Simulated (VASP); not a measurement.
# Ta (Im-3m) in VASP: single point with r2SCAN

Aim: the single point of Ta with r2SCAN.

All numbers are computed with VASP 6.6.1; they aren't measurements. Logs are shortened: lines on timing, memory, paths and dates and some standing lists are left out, and cuts for length are marked.

### Step 1. The cell of the first run

It takes space group Im-3m (No. 229, cubic). Conventional cell: a = 3.290 Å, b = 3.290 Å, c = 3.290 Å, α = 90.00°, β = 90.00°, γ = 90.00°. Ta (site symmetry m-3m) has 14 Ta at 2.85 to 3.29 Å within 3.8 Å.

### Step 2. Single point, r2SCAN

POSCAR

```
Ta
1.0
   -1.6450000000      1.6450000000      1.6450000000
    1.6450000000     -1.6450000000      1.6450000000
    1.6450000000      1.6450000000     -1.6450000000
Ta
1
Direct
    0.0000000000      0.0000000000      0.0000000000
```

INCAR.step1

```
  PREC = Accurate
  ENCUT = 550
  ISMEAR = 0
  SIGMA = 0.2
  LREAL = F
  LASPH = T
  NELM = 120
  NBANDS = 12
  GGA = PE
  ALGO = Normal
  EDIFF = 1E-5
  LWAVE = T
  LCHARG = F
  GGA_COMPAT = F
```

INCAR.step2

```
  PREC = Accurate
  ENCUT = 550
  EDIFF = 1E-6
  ISMEAR = 0
  SIGMA = 0.2
  LREAL = F
  LASPH = T
  NELM = 120
  ALGO = Normal
  ISIF = 2
  LWAVE = F
  LCHARG = F
  METAGGA = R2SCAN
  LMIXTAU = T
  NBANDS = 12
  ISTART = 1
  GGA_COMPAT = F
```

KPOINTS

```
regular mesh
0
Gamma
  18 18 18
```

Potentials or basis: VASP PAW PBE potentials, release 64 (Ta_pv).

Started as:

```bash
cat potpaw_PBE.64/Ta_pv/POTCAR > POTCAR
cp INCAR.step1 INCAR
mpirun -np 1 vasp_std > vasp.out
cp INCAR.step2 INCAR
mpirun -np 1 vasp_std > vasp.out
```

OUTCAR:

```text
PREC = Accurate
   ENCUT = 550
   EDIFF = 1E-6
   ISMEAR = 0
   LREAL = F
   LASPH = T
   NELM = 120
   ISIF = 2
   METAGGA = R2SCAN
   ISTART = 1

 ion  position               nearest neighbor table
   1  0.000  0.000  0.000-

  LATTYP: Found a body centered cubic cell.
 ALAT       =     3.2900000000

  Lattice vectors:

 A1 = (  -1.6450000000,   1.6450000000,   1.6450000000)
 A2 = (   1.6450000000,  -1.6450000000,   1.6450000000)
 A3 = (   1.6450000000,   1.6450000000,  -1.6450000000)

Analysis of symmetry for initial positions (statically):
=====================================================================
 Subroutine PRICEL returns:
 Original cell was already a primitive cell.

 Routine SETGRP: Setting up the symmetry group for a
 body centered cubic supercell.

 Subroutine GETGRP returns: Found 48 space group operations
 (whereof 48 operations were pure point group operations)
 out of a pool of 48 trial point group operations.

The static configuration has the point symmetry O_h .

Analysis of symmetry for dynamics (positions and initial velocities):
=====================================================================
 Subroutine PRICEL returns:
 Original cell was already a primitive cell.

 Routine SETGRP: Setting up the symmetry group for a
 body centered cubic supercell.

 Subroutine GETGRP returns: Found 48 space group operations
 (whereof 48 operations were pure point group operations)
 out of a pool of 48 trial point group operations.

The dynamic configuration has the point symmetry O_h .

 Subroutine INISYM returns: Found 48 space group operations
 (whereof 48 operations are pure point group operations),
 and found     1 'primitive' translations

----------------------------------------------------------------------------------------

                                     Primitive cell

  volume of cell :      17.8056

  direct lattice vectors                    reciprocal lattice vectors
    -1.645000000  1.645000000  1.645000000     0.000000000  0.303951368  0.303951368
     1.645000000 -1.645000000  1.645000000     0.303951368  0.000000000  0.303951368
     1.645000000  1.645000000 -1.645000000     0.303951368  0.303951368  0.000000000

  length of vectors
     2.849223578  2.849223578  2.849223578     0.429852147  0.429852147  0.429852147

  position of ions in fractional coordinates (direct lattice)
     0.000000000  0.000000000  0.000000000

  ion indices of the primitive-cell ions
   primitive index   ion index
                 1           1

----------------------------------------------------------------------------------------

 KPOINTS: regular mesh

Automatic generation of k-mesh.
 Grid dimensions read from file:
 generate k-points for:   18   18   18

 Generating k-lattice:

  Cartesian coordinates                     Fractional coordinates (reciprocal lattice)
     0.000000000  0.016886187  0.016886187     0.055555556  0.000000000  0.000000000
     0.016886187  0.000000000  0.016886187     0.000000000  0.055555556  0.000000000
     0.016886187  0.016886187  0.000000000     0.000000000  0.000000000  0.055555556

  Length of vectors
     0.023880675  0.023880675  0.023880675

  Shift w.r.t. Gamma in fractional coordinates (k-lattice)
     0.000000000  0.000000000  0.000000000

 Subroutine IBZKPT returns following result:
 ===========================================

 Found    195 irreducible k-points:

 Following reciprocal coordinates:
            Coordinates               Weight
  0.000000  0.000000  0.000000      1.000000
  0.055556  0.000000  0.000000     12.000000
  0.111111  0.000000  0.000000     12.000000
  0.166667  0.000000  0.000000     12.000000
  0.222222  0.000000  0.000000     12.000000
  0.277778  0.000000  0.000000     12.000000
[... 16 lines left out ...]
  0.333333  0.111111  0.000000     48.000000
  0.388889  0.111111  0.000000     48.000000
 [... further k-points ...]
   k-points           NKPTS =    195   k-points in BZ     NKDIM =    195   number of bands    NBANDS=     12
   number of dos      NEDOS =    301   number of ions     NIONS =      1
   total plane-waves  NPLWV =  13824
   dimension x,y,z NGX =    24 NGY =   24 NGZ =   24
   dimension x,y,z NGXF=    48 NGYF=   48 NGZF=   48
   ions per type =               1
   NGX,Y,Z   is equivalent  to a cutoff of  14.00, 14.00, 14.00 a.u.
   NGXF,Y,Z  is equivalent  to a cutoff of  28.01, 28.01, 28.01 a.u.
 SYSTEM =  unknown system
   PREC   = accura    normal or accurate (medium, high low for compatibility)
   ISTART =      1    job   : 0-new  1-cont  2-samecut
   ICHARG =      0    charge: 1-file 2-atom 10-const
   ISPIN  =      1    spin polarized calculation?
   LNONCOLLINEAR =      F non collinear calculations
   LSORBIT =      F    spin-orbit coupling
   LASPH  =      T    aspherical Exc in radial PAW
   ENCUT  =  550.0 eV  40.42 Ry    6.36 a.u.   5.45  5.45  5.45*2*pi/ulx,y,z
   NELM   =    120;   NELMIN=  2; NELMDL=  0     # of ELM steps
   EDIFF  = 0.1E-05   stopping-criterion for ELM
   LREAL  =      F    real-space projection
   EDIFFG = 0.1E-04   stopping-criterion for IOM
   NSW    =      0    number of steps for IOM
   IBRION =     -1    ionic relax: 0-MD 1-quasi-New 2-CG
   NFREE  =      0    steps in history (QN), initial steepest desc. (CG)
   ISIF   =      2    stress and relaxation
   ISYM   =      2    0-nonsym 1-usesym 2-fastsym
   POTIM  = 0.5000    time-step for ionic-motion
   TEBEG  =    0.0;   TEEND  =   0.0 temperature during run
   PSTRESS=    0.0 pullay stress
   NELECT =      11.0000    total number of electrons
   NUPDOWN=      -1.0000    fix difference up-down
   EMIN   =  10.00;   EMAX   =-10.00  energy-range for DOS
   EFERMI =   0.00;   METHOD = LEGACY
   ISMEAR =     0;   SIGMA  =   0.20  broadening in eV -4-tet -1-fermi 0-gaus
   EFERMI_NEDOS =   21; number of points for ismear=-14 and -15
   IALGO  =     38    algorithm
   IMIX   =      4    mixing-type and parameters
     AMIX     =   0.40;   BMIX     =  1.00
     AMIX_MAG =   1.60;   BMIX_MAG =  1.00
  volume/ion in A,a.u.               =      17.81       120.16
  Fermi-wavevector in a.u.,A,eV,Ry     =   1.394290  2.634826 26.450338  1.944045
  Thomas-Fermi vector in A             =   2.517854
   LORBIT       =      0    0 simple, 1 ext, 2 COOP (PROOUT), +10 PAW based schemes
   METAGGA = R2SCAN    functional components
   LHFCALC =     F    Hartree Fock is set to
   AEXX    =    0.0000 exact exchange contribution
   IVDW    =     0    specifies the selected vdW correction
   LEPSILON=     F    determine dielectric tensor
   LRPA    =     F    only Hartree local field effects (RPA)
 non-spin polarized calculation
 Gauss-broadening in eV      SIGMA  =   0.20
  energy-cutoff  :      550.00
  volume of cell :       17.81
 maximum number of plane-waves:       539
 NGX is ok and might be reduce to    24

 number of electron      11.0000002 magnetization

 Free energy of the ion-electron system (eV)
  ---------------------------------------------------
  ext. energy  EPLUGINS =         0.00000000
  ---------------------------------------------------
  free energy    TOTEN  =       -48.58875959 eV

  energy without entropy =      -48.56440828  energy(sigma->0) =      -48.57658394

 E-fermi :   5.4222     XC(G=0): -13.8381

 val. band max:        5.4130407538   @ k =  -0.3889   0.5000   0.0556
 cond. band min:       5.4357031416   @ k =   0.1111   0.1111   0.0000
 fundamental gap:      0.0226623879
 Fermi energy:         5.4222053289

 k-point     1 :       0.0000    0.0000    0.0000
  band No.  band energies     occupation
      1     -28.7542      2.00000
      2     -28.7542      2.00000
      3     -28.7542      2.00000
      4      -2.9554      2.00000
      5       6.2602      0.00000
      6       6.2602      0.00000
      7       6.2602      0.00000
      8       9.7903      0.00000
      9       9.7903      0.00000
     10      17.5867      0.00000
     11      21.2508      0.00000
     12      21.2508      0.00000

 k-point     2 :       0.0556    0.0000    0.0000
  band No.  band energies     occupation
      1     -28.7966      2.00000
      2     -28.7670      2.00000
      3     -28.7545      2.00000
      4      -2.8087      2.00000
      5       6.1626      0.00000
      6       6.2309      0.00000
      7       6.4025      0.00000
      8       9.6283      0.00000
      9       9.7890      0.00000
     10      17.5868      0.00000
     11      21.3838      0.00000
     12      21.5085      0.00000

 k-point     3 :       0.1111    0.0000    0.0000
  band No.  band energies     occupation
      1     -28.9171      2.00000
      2     -28.8037      2.00000
      3     -28.7552      2.00000
      4      -2.3840      2.00000
      5       5.8938      0.00085
      6       6.1094      0.00000
      7       6.8247      0.00000
      8       9.2894      0.00000
      9       9.7939      0.00000
     10      17.5866      0.00000
     11      21.7166      0.00000
     12      22.2550      0.00000
[... 286 lines left out ...]
 k-point    23 :       0.3333    0.1111    0.0000
  band No.  band energies     occupation
      1     -29.8704      2.00000
      2     -29.1563      2.00000
      3     -28.8175      2.00000
      4       1.1436      2.00000
      5       4.0791      2.00000
      6       5.4367      0.91845
      7       9.4179      0.00000
      8      10.6949      0.00000
      9      12.6936      0.00000
     10      17.5814      0.00000
     11      18.7081      0.00000
     12      19.9614      0.00000

 k-point    24 :       0.3889    0.1111    0.0000
  band No.  band energies     occupation
      1     -29.9574      2.00000
      2     -29.1991      2.00000
      3     -28.8191      2.00000
      4       1.2184      2.00000
      5       3.9360      2.00000
      6       6.0173      0.00003
      7       9.5077      0.00000
      8      10.8786      0.00000
      9      13.7286      0.00000
     10      17.5484      0.00000
     11      17.7866      0.00000
     12      19.1382      0.00000

 [... further k-points ...]

------------------------ aborting loop because EDIFF is reached ----------------------------------------

  FORCE on cell =-STRESS in cart. coord.  units (eV):
  Direction    XX          YY          ZZ          XY          YZ          ZX
  --------------------------------------------------------------------------------------
  -------------------------------------------------------------------------------------
  Total        0.3923796      0.3923796      0.3923796     -0.0000000     -0.0000000      0.0000000
  in kB       35.3068763     35.3068763     35.3068763     -0.0000000     -0.0000000      0.0000000
  external PRESSURE =      35.3068763 kB  Pullay stress =       0.0000000 kB

 VOLUME and BASIS-vectors are now :
 -----------------------------------------------------------------------------
  energy-cutoff  :      550.00
  volume of cell :       17.81
      direct lattice vectors                 reciprocal lattice vectors
    -1.645000000  1.645000000  1.645000000     0.000000000  0.303951368  0.303951368
     1.645000000 -1.645000000  1.645000000     0.303951368  0.000000000  0.303951368
     1.645000000  1.645000000 -1.645000000     0.303951368  0.303951368  0.000000000

 POSITION                                       TOTAL-FORCE (eV/Angst)
 -----------------------------------------------------------------------------------
      0.00000      0.00000      0.00000        -0.000000      0.000000      0.000000
 -----------------------------------------------------------------------------------
    total drift:                               -0.000000      0.000000      0.000000

  FREE ENERGIE OF THE ION-ELECTRON SYSTEM (eV)
  ---------------------------------------------------
  free  energy   TOTEN  =       -48.5887595896 eV

  energy  without entropy=      -48.5644082813  energy(sigma->0) =      -48.57658394
```

It used 130 s of CPU time on 1 thread of Intel Xeon 8481C, with other jobs on the host.

Results:

```yaml
Free_energy: -48.5888 eV
Pressure: 3.5 GPa
Band_gap_on_the_k_mesh: zero (an odd number of electrons rules out a gap without spin polarisation)
```

Levels at points of the mesh, in eV from the Fermi level:
```
           k point  band 3  band 4  band 5  band 6  band 7  band 8
(0.00, 0.00, 0.00)  -34.18   -8.38    0.84    0.84    0.84    4.37
(0.50, 0.00, 0.00)  -34.19   -4.62   -1.61    1.52    4.25    5.33
(0.50, 0.50, 0.50)  -35.06   -4.02   -4.02    7.21    7.21    7.21
```

Caveat: the cell stands under pressure; the PAW data sets were made with another functional, which shifts forces and pressure a little; spin-orbit coupling is left out, which moves the levels of the heavy elements.

The gap in the log of VASP goes by the Fermi energy; the results here count the filled bands.